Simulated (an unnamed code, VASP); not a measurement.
# B2C: VASP beside the unnamed code

```
B C
1.0
     2.75631   -0.00030    0.00339
     0.00034    5.54654    0.00059
     1.03170    1.77177    5.98463
B C
8 4
Direct
  0.91020 0.79382 0.86924
  0.92686 0.29252 0.85878
  0.45165 0.69742 0.64974
  0.45434 0.05995 0.61751
  0.07314 0.70748 0.14122
  0.08980 0.20618 0.13076
  0.54566 0.94005 0.38249
  0.54835 0.30258 0.35026
  0.90114 0.08302 0.74589
  0.91329 0.57747 0.74417
  0.09886 0.91698 0.25411
  0.08671 0.42253 0.25583
```

Change from the starting cell: the structure that the rattled cell fell into.

Alike in both runs: functional PBE; k mesh 12 × 6 × 6; occupations gaussian, width 0.1 eV; no spin polarisation.

The unnamed code relaxed the structure, and its values are those at the end. VASP's run is a single point on that final structure, the one shown.

|  | VASP | unnamed code |
| --- | --- | --- |
| version | VASP 6.6.1 | unnamed code |
| potentials or method | VASP PAW PBE potentials, release 64 (B, C) | scalar-relativistic, plane waves, PAW |
| plane-wave cutoff (eV) | 520 | 420 |
| valence electrons in the cell | 40 | 40 |

```csv
,VASP,unnamed code,unnamed code less VASP
gap on the k mesh at the Fermi level (eV),none,none,-
pressure (GPa),0.1,0.0,-0.16
rms of the force components (eV/Å),0.010,0.003,-0.0065
```

A gap of «none» marks a metal or a gap that the smearing closes.

Time and hardware:

|  | VASP | unnamed code |
| --- | --- | --- |
| wall time | not given | 152 s |
| run on | 1 core | 1 thread |
| processor | AMD EPYC 7R13 (Zen 3) | Intel Xeon at 2.7 GHz |
| launch command | `mpirun -np 1 vasp_std > vasp.out` | `dft run input.yaml --threads 1 --pin off --max-ram 2560MiB --backend cpu --events-out ev --progress --plain --runs-dir out` |

Each time is that of a single run on a host shared with other jobs, which can slow it. The unnamed code's time covers its whole relaxation, of 5 steps. The unnamed code was a development build.
